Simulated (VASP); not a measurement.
# Ba (P6/mmm) in VASP: single point with PBEsol

Aim: the single point of Ba with PBEsol.

Program: VASP 6.6.1. These are calculated values, not measurements. Logs are shortened: lines on timing, memory, paths and dates and some standing lists are left out, and cuts for length are marked.

### Step 1. The cell of the first run

The structure is hexagonal, space group P6/mmm (No. 191). The conventional cell has a = 5.294 Å, b = 5.294 Å, c = 4.314 Å, α = 90.00°, β = 90.00°, γ = 120.00°. Within 5.7 Å of Ba (site symmetry 6/mmm) lie 8 Ba at 4.31 to 5.29 Å.

This isn't the form of Ba at room conditions, which is bcc.

### Step 2. Single point, PBEsol

Input file INCAR:

```
PREC = Accurate
ENCUT = 520
EDIFF = 1E-7
ISMEAR = -1
SIGMA = 0.15
LREAL = False
LASPH = True
NELM = 60
ALGO = Normal
ISIF = 2
LWAVE = False
LCHARG = True
GGA = PS
LELF = True
LVHAR = True
NBANDS = 17
```

Input file KPOINTS:

```
Automatic mesh
0
Gamma
  5 5 3
```

Input file POSCAR:

```
Ba
1.0
    5.2941070000      0.0000000000      0.0000000000
   -2.6470540000      4.5848320000      0.0000000000
    0.0000000000      0.0000000000      8.6283390000
Ba
2
Direct
    0.0000000000      0.0000000000      0.2500000000
    0.0000000000      0.0000000000      0.7500000000
```

Potentials or basis: VASP PAW PBE potentials, release 64 (Ba_sv).

Started as:

```sh
$ cat potpaw_PBE.64/Ba_sv/POTCAR > POTCAR
$ mpirun -np 1 vasp_std > vasp.out
```

OUTCAR:

```text
PREC = Accurate
   ENCUT = 520
   EDIFF = 1E-7
   ISMEAR = -1
   LREAL = False
   LASPH = True
   NELM = 60
   ISIF = 2
   GGA = PS

 ion  position               nearest neighbor table
   1  0.000  0.000  0.250-   2 4.31   2 4.31
   2  0.000  0.000  0.750-   1 4.31   1 4.31

  LATTYP: Found a hexagonal cell.
 ALAT       =     5.2941070000
 C/A-ratio  =     1.6298006444

  Lattice vectors:

 A1 = (   5.2941070000,   0.0000000000,   0.0000000000)
 A2 = (  -2.6470540000,   4.5848320000,   0.0000000000)
 A3 = (   0.0000000000,   0.0000000000,   8.6283390000)

Analysis of symmetry for initial positions (statically):
=====================================================================
 Subroutine PRICEL returns following result:

  LATTYP: Found a hexagonal cell.
 ALAT       =     5.2941070000
 C/A-ratio  =     0.8149003222

  Lattice vectors:

 A1 = (   5.2941070000,   0.0000000000,   0.0000000000)
 A2 = (  -2.6470540000,   4.5848320000,   0.0000000000)
 A3 = (   0.0000000000,   0.0000000000,   4.3141695000)

   2 primitive cells build up your supercell.

 Routine SETGRP: Setting up the symmetry group for a
 hexagonal supercell.

 Subroutine GETGRP returns: Found 24 space group operations
 (whereof 24 operations were pure point group operations)
 out of a pool of 24 trial point group operations.

The static configuration has the point symmetry D_6h.

Analysis of symmetry for dynamics (positions and initial velocities):
=====================================================================
 Subroutine PRICEL returns following result:

  LATTYP: Found a hexagonal cell.
 ALAT       =     5.2941070000
 C/A-ratio  =     0.8149003222

  Lattice vectors:

 A1 = (   5.2941070000,   0.0000000000,   0.0000000000)
 A2 = (  -2.6470540000,   4.5848320000,   0.0000000000)
 A3 = (   0.0000000000,   0.0000000000,   4.3141695000)

   2 primitive cells build up your supercell.

 Routine SETGRP: Setting up the symmetry group for a
 hexagonal supercell.

 Subroutine GETGRP returns: Found 24 space group operations
 (whereof 24 operations were pure point group operations)
 out of a pool of 24 trial point group operations.

The dynamic configuration has the point symmetry D_6h.

 Subroutine INISYM returns: Found 24 space group operations
 (whereof 24 operations are pure point group operations),
 and found     2 'primitive' translations

----------------------------------------------------------------------------------------

                                     Primitive cell

  volume of cell :     104.7161

  direct lattice vectors                    reciprocal lattice vectors
     5.294107000  0.000000000  0.000000000     0.188889269  0.109055271  0.000000000
    -2.647054000  4.584832000  0.000000000     0.000000000  0.218110500  0.000000000
     0.000000000  0.000000000  4.314169500     0.000000000  0.000000000  0.231794323

  length of vectors
     5.294107000  5.294107984  4.314169500     0.218110541  0.218110500  0.231794323

  position of ions in fractional coordinates (direct lattice)
     0.000000000  0.000000000  0.500000000

  ion indices of the primitive-cell ions
   primitive index   ion index
                 1           1

----------------------------------------------------------------------------------------

 KPOINTS: Automatic mesh

Automatic generation of k-mesh.
 Grid dimensions read from file:
 generate k-points for:    5    5    3

 Generating k-lattice:

  Cartesian coordinates                     Fractional coordinates (reciprocal lattice)
     0.037777854  0.021811054  0.000000000     0.200000000 -0.000000000  0.000000000
     0.000000000  0.043622100  0.000000000     0.000000000  0.200000000  0.000000000
     0.000000000  0.000000000  0.038632387     0.000000000  0.000000000  0.333333333

  Length of vectors
     0.043622108  0.043622100  0.038632387

  Shift w.r.t. Gamma in fractional coordinates (k-lattice)
     0.000000000  0.000000000  0.000000000

 Subroutine IBZKPT returns following result:
 ===========================================

 Found     10 irreducible k-points:

 Following reciprocal coordinates:
            Coordinates               Weight
  0.000000  0.000000  0.000000      1.000000
  0.200000 -0.000000  0.000000      6.000000
  0.400000 -0.000000  0.000000      6.000000
  0.200000  0.200000  0.000000      6.000000
  0.400000  0.200000  0.000000      6.000000
  0.000000  0.000000  0.333333      2.000000
  0.200000 -0.000000  0.333333     12.000000
  0.400000 -0.000000  0.333333     12.000000
  0.200000  0.200000  0.333333     12.000000
  0.400000  0.200000  0.333333     12.000000
   k-points           NKPTS =     10   k-points in BZ     NKDIM =     10   number of bands    NBANDS=     17
   number of dos      NEDOS =    301   number of ions     NIONS =      2
   total plane-waves  NPLWV = 102400
   dimension x,y,z NGX =    40 NGY =   40 NGZ =   64
   dimension x,y,z NGXF=    80 NGYF=   80 NGZF=  128
   ions per type =               2
   NGX,Y,Z   is equivalent  to a cutoff of  12.56, 12.56, 12.33 a.u.
   NGXF,Y,Z  is equivalent  to a cutoff of  25.12, 25.12, 24.66 a.u.
 SYSTEM =  unknown system
   PREC   = accura    normal or accurate (medium, high low for compatibility)
   ISTART =      0    job   : 0-new  1-cont  2-samecut
   ICHARG =      2    charge: 1-file 2-atom 10-const
   ISPIN  =      1    spin polarized calculation?
   LNONCOLLINEAR =      F non collinear calculations
   LSORBIT =      F    spin-orbit coupling
   LASPH  =      T    aspherical Exc in radial PAW
   ENCUT  =  520.0 eV  38.22 Ry    6.18 a.u.   9.84  9.84 16.04*2*pi/ulx,y,z
   NELM   =     60;   NELMIN=  2; NELMDL= -5     # of ELM steps
   EDIFF  = 0.1E-06   stopping-criterion for ELM
   LREAL  =      F    real-space projection
   EDIFFG = 0.1E-05   stopping-criterion for IOM
   NSW    =      0    number of steps for IOM
   IBRION =     -1    ionic relax: 0-MD 1-quasi-New 2-CG
   NFREE  =      0    steps in history (QN), initial steepest desc. (CG)
   ISIF   =      2    stress and relaxation
   ISYM   =      2    0-nonsym 1-usesym 2-fastsym
   POTIM  = 0.5000    time-step for ionic-motion
   TEBEG  =    0.0;   TEEND  =   0.0 temperature during run
   PSTRESS=    0.0 pullay stress
   NELECT =      20.0000    total number of electrons
   NUPDOWN=      -1.0000    fix difference up-down
   EMIN   =  10.00;   EMAX   =-10.00  energy-range for DOS
   EFERMI =   0.00;   METHOD = LEGACY
   ISMEAR =    -1;   SIGMA  =   0.15  broadening in eV -4-tet -1-fermi 0-gaus
   EFERMI_NEDOS =   21; number of points for ismear=-14 and -15
   IALGO  =     38    algorithm
   IMIX   =      4    mixing-type and parameters
     AMIX     =   0.40;   BMIX     =  1.00
     AMIX_MAG =   1.60;   BMIX_MAG =  1.00
  volume/ion in A,a.u.               =     104.72       706.66
  Fermi-wavevector in a.u.,A,eV,Ry     =   0.748291  1.414064  7.618433  0.559939
  Thomas-Fermi vector in A             =   1.844544
   LORBIT       =      0    0 simple, 1 ext, 2 COOP (PROOUT), +10 PAW based schemes
   GGA     = PS    functional components
   LHFCALC =     F    Hartree Fock is set to
   AEXX    =    0.0000 exact exchange contribution
   IVDW    =     0    specifies the selected vdW correction
   LEPSILON=     F    determine dielectric tensor
   LRPA    =     F    only Hartree local field effects (RPA)
 non-spin polarized calculation
  energy-cutoff  :      520.00
  volume of cell :      209.43
 maximum number of plane-waves:      5653
 NGX is ok and might be reduce to    40

 number of electron      19.9999998 magnetization

 Free energy of the ion-electron system (eV)
  ---------------------------------------------------
  ext. energy  EPLUGINS =         0.00000000
  ---------------------------------------------------
  free energy    TOTEN  =        -3.14898408 eV

  energy without entropy =       -2.78251570  energy(sigma->0) =       -2.96574989

 E-fermi :   0.1291     XC(G=0):  -5.9996

 val. band max:        0.0738824312   @ k =   0.2000   0.2000   0.0000
 cond. band min:       0.1617044612   @ k =   0.4000   0.2000   0.3333
 fundamental gap:      0.0878220299
 Fermi energy:         0.1290859731

 k-point     1 :       0.0000    0.0000    0.0000
  band No.  band energies     occupation
      1     -29.6559      2.00000
      2     -29.6363      2.00000
      3     -14.8964      2.00000
      4     -14.7368      2.00000
      5     -14.7368      2.00000
      6     -14.7059      2.00000
[... 9 lines left out ...]
     16       1.5270      0.00018
     17       1.8315      0.00002

 k-point     2 :       0.2000   -0.0000    0.0000
  band No.  band energies     occupation
      1     -29.6552      2.00000
      2     -29.6356      2.00000
      3     -14.8935      2.00000
      4     -14.7565      2.00000
      5     -14.7417      2.00000
      6     -14.7240      2.00000
[... 9 lines left out ...]
     16       1.6642      0.00007
     17       1.9391      0.00001

 k-point     3 :       0.4000   -0.0000    0.0000
  band No.  band energies     occupation
      1     -29.6539      2.00000
      2     -29.6344      2.00000
      3     -14.8886      2.00000
      4     -14.7881      2.00000
      5     -14.7530      2.00000
      6     -14.7496      2.00000
[... 9 lines left out ...]
     16       2.2807      0.00000
     17       2.5066      0.00000

 k-point     4 :       0.2000    0.2000    0.0000
  band No.  band energies     occupation
      1     -29.6542      2.00000
      2     -29.6346      2.00000
      3     -14.8895      2.00000
      4     -14.7770      2.00000
      5     -14.7532      2.00000
      6     -14.7428      2.00000
[... 9 lines left out ...]
     16       2.2465      0.00000
     17       2.4865      0.00000
[... 63 lines left out ...]
      1     -29.6491      2.00000
      2     -29.6393      2.00000
      3     -14.8138      2.00000
      4     -14.7793      2.00000
      5     -14.7618      2.00000
      6     -14.7417      2.00000
[... 9 lines left out ...]
     16       1.8569      0.00002
     17       2.2195      0.00000

 k-point     9 :       0.2000    0.2000    0.3333
  band No.  band energies     occupation
      1     -29.6493      2.00000
      2     -29.6395      2.00000
      3     -14.8146      2.00000
      4     -14.7685      2.00000
      5     -14.7514      2.00000
      6     -14.7452      2.00000
[... 9 lines left out ...]
     16       1.7838      0.00003
     17       1.7939      0.00003

 k-point    10 :       0.4000    0.2000    0.3333
  band No.  band energies     occupation
      1     -29.6487      2.00000
      2     -29.6389      2.00000
      3     -14.8124      2.00000
      4     -14.7781      2.00000
      5     -14.7606      2.00000
      6     -14.7549      2.00000
[... 9 lines left out ...]
     16       1.7955      0.00003
     17       2.1592      0.00000

------------------------ aborting loop because EDIFF is reached ----------------------------------------

  FORCE on cell =-STRESS in cart. coord.  units (eV):
  Direction    XX          YY          ZZ          XY          YZ          ZX
  --------------------------------------------------------------------------------------
  -------------------------------------------------------------------------------------
  Total       -2.7967606     -2.7967616     -0.8729419      0.0000003      0.0000000      0.0000000
  in kB      -21.3955047    -21.3955126     -6.6780947      0.0000023      0.0000000      0.0000000
  external PRESSURE =     -16.4897040 kB  Pullay stress =       0.0000000 kB

 VOLUME and BASIS-vectors are now :
 -----------------------------------------------------------------------------
  energy-cutoff  :      520.00
  volume of cell :      209.43
      direct lattice vectors                 reciprocal lattice vectors
     5.294107000  0.000000000  0.000000000     0.188889269  0.109055271  0.000000000
    -2.647054000  4.584832000  0.000000000     0.000000000  0.218110500  0.000000000
     0.000000000  0.000000000  8.628339000     0.000000000  0.000000000  0.115897162

 POSITION                                       TOTAL-FORCE (eV/Angst)
 -----------------------------------------------------------------------------------
      0.00000      0.00000      2.15708        -0.000000      0.000000      0.000000
      0.00000      0.00000      6.47125         0.000000      0.000000      0.000000
 -----------------------------------------------------------------------------------
    total drift:                               -0.000000     -0.000000      0.000000

  FREE ENERGIE OF THE ION-ELECTRON SYSTEM (eV)
  ---------------------------------------------------
  free  energy   TOTEN  =        -3.1489840810 eV

  energy  without entropy=       -2.7825157037  energy(sigma->0) =       -2.96574989
```

Run time: 35 s. Hardware: 1 thread of AMD EPYC 7R13 (Zen 3), shared host; peak memory 0.26 GiB.

What came out:

| Item | Value |
| --- | --- |
| Free energy | -3.1490 eV |
| Pressure | -1.6 GPa |

Stress tensor (GPa, compression positive):
```
-2.14  0.00  0.00
 0.00 -2.14  0.00
 0.00  0.00 -0.67
```

Caveat: the PAW data sets were made with another functional, which shifts forces and pressure a little; spin-orbit coupling is left out, which moves the levels of the heavy elements.
